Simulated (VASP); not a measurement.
Wanted: the native input for a VASP 6.6.1 run.

* Task: single point
* Functional: PBE
* Dispersion: D3(BJ)
* Potentials or basis: VASP PAW PBE potentials, release 64 (B, N)
* Cutoff: 520 eV
* k mesh: 15 × 15 × 1
* Occupations: gaussian, width 0.05 eV
* Spin: no spin polarisation
* Dipole correction: yes
* Further INCAR settings: ALGO = Normal; EDIFF = 1e-06; NBANDS = 11; NELMDL = -8

The structure of BN lies in POSCAR:

```
BN
1.0
    2.6304372300      0.0000000000      0.0000000000
   -1.3152186100      2.2780254600      0.0000000000
    0.0000000000      0.0000000000     20.3100000184
B N
1 1
Direct
    0.3333333300      0.6666666700      0.5076317090
    0.6666666700      0.3333333300      0.4923682910
```

One way to write it, as run:

INCAR

```
PREC     = Accurate       # precision mode
ENCUT    = 520            # plane-wave cutoff, eV
EDIFF    = 1E-6           # SCF threshold, eV
ISMEAR   = 0              # smearing method
SIGMA    = 0.05           # smearing width, eV
LREAL    = False          # projectors in reciprocal space
LASPH    = True           # aspherical terms in the spheres
NELM     = 120            # most SCF steps
ALGO     = Normal         # electronic algorithm
ISIF     = 2              # what is computed and relaxed
LWAVE    = False          # write WAVECAR
LCHARG   = False          # write CHGCAR
LDIPOL   = True         
IDIPOL   = 3            
DIPOL    = 0.5 0.5 0.500
GGA      = PE             # functional
IVDW     = 12             # dispersion correction
NBANDS   = 11             # bands
GGA_COMPAT= False        
NELMDL   = -8
```

KPOINTS

```
Automatic mesh
0
Gamma
  15 15 1
```

Potentials or basis: VASP PAW PBE potentials, release 64 (B, N).

Launch:

```sh
$ cat potpaw_PBE.64/B/POTCAR potpaw_PBE.64/N/POTCAR > POTCAR
$ mpirun -np 1 vasp_std > vasp.out
```

It gave:

```
Largest force              : 4.431 eV/Å
Band gap on the k mesh     : 3.75 eV, indirect (least direct gap 3.82 eV)
Dispersion energy per atom : -0.070 eV
```

Run time: 50 s on 1 thread of Intel(R) Xeon(R) Platinum 8259CL CPU @ 2.50GHz (Skylake/Cascade Lake), on a shared host, peak memory 0.25 GiB.
